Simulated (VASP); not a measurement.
Here is a VASP 6.6.1 calculation.

Contents of POSCAR:

```
Al
1.0
   -1.6179244169      1.6179244169      1.6179244169
    1.6179244169     -1.6179244169      1.6179244169
    1.6179244169      1.6179244169     -1.6179244169
Al
1
Direct
    0.0000000000      0.0000000000      0.0000000000
```

INCAR.step1

```
SYSTEM = Al
ALGO     = Normal         ! electronic algorithm
EDIFF    = 1E-6           ! SCF threshold, eV
ENCUT    = 520            ! plane-wave cutoff, eV
GGA      = PE             ! functional
GGA_COMPAT= .FALSE.      
ISIF     = 2              ! what is computed and relaxed
ISMEAR   = 0              ! smearing method
LASPH    = .TRUE.         ! aspherical terms in the spheres
LCHARG   = .TRUE.         ! write CHGCAR
LORBMOM  = .TRUE.       
LREAL    = .FALSE.        ! projectors in reciprocal space
LSORBIT  = .TRUE.         ! spin-orbit coupling
LWAVE    = .FALSE.        ! write WAVECAR
MAGMOM   = 0 0 0          ! initial moments
NBANDS   = 14             ! bands
NELM     = 150            ! most SCF steps
PREC     = Accurate       ! precision mode
SIGMA    = 0.05           ! smearing width, eV
```

KPOINTS.step1

```
k-points
0
G
  18 18 18
  0 0 0
```

Contents of INCAR.step2:

```
SYSTEM = Al
ALGO     = Normal         ! electronic algorithm
EDIFF    = 1E-6           ! SCF threshold, eV
ENCUT    = 520            ! plane-wave cutoff, eV
GGA      = PE             ! functional
GGA_COMPAT= .FALSE.      
ICHARG   = 11             ! starting density
ISIF     = 2              ! what is computed and relaxed
ISMEAR   = -5             ! smearing method
LASPH    = .TRUE.         ! aspherical terms in the spheres
LCHARG   = .FALSE.        ! write CHGCAR
LORBIT   = 10             ! projections on sites
LORBMOM  = .TRUE.       
LREAL    = .FALSE.        ! projectors in reciprocal space
LSORBIT  = .TRUE.         ! spin-orbit coupling
LWAVE    = .FALSE.        ! write WAVECAR
MAGMOM   = 0 0 0          ! initial moments
NBANDS   = 14             ! bands
NEDOS    = 2001           ! points of the DOS
NELM     = 150            ! most SCF steps
PREC     = Accurate       ! precision mode
SIGMA    = 0.05           ! smearing width, eV
```

File KPOINTS.step2:

```
k-points
0
G
  27 27 27
  0 0 0
```

Potentials or basis: VASP PAW PBE potentials, release 64 (Al).

Run with:

```console
$ cat potpaw_PBE.64/Al/POTCAR > POTCAR
$ cp INCAR.step1 INCAR
$ cp KPOINTS.step1 KPOINTS
$ mpirun -np 1 vasp_ncl > vasp.out
$ cp INCAR.step2 INCAR
$ cp KPOINTS.step2 KPOINTS
$ mpirun -np 1 vasp_ncl > vasp.out
```

(1) Predict the net moment.

## Answers

(1) 0.00 μB per cell.

Time and hardware: the VASP run behind this needed 2.4 min of wall time on one MPI rank of Intel Xeon Platinum 8488C (Sapphire Rapids). The host was shared, so the time is rough.
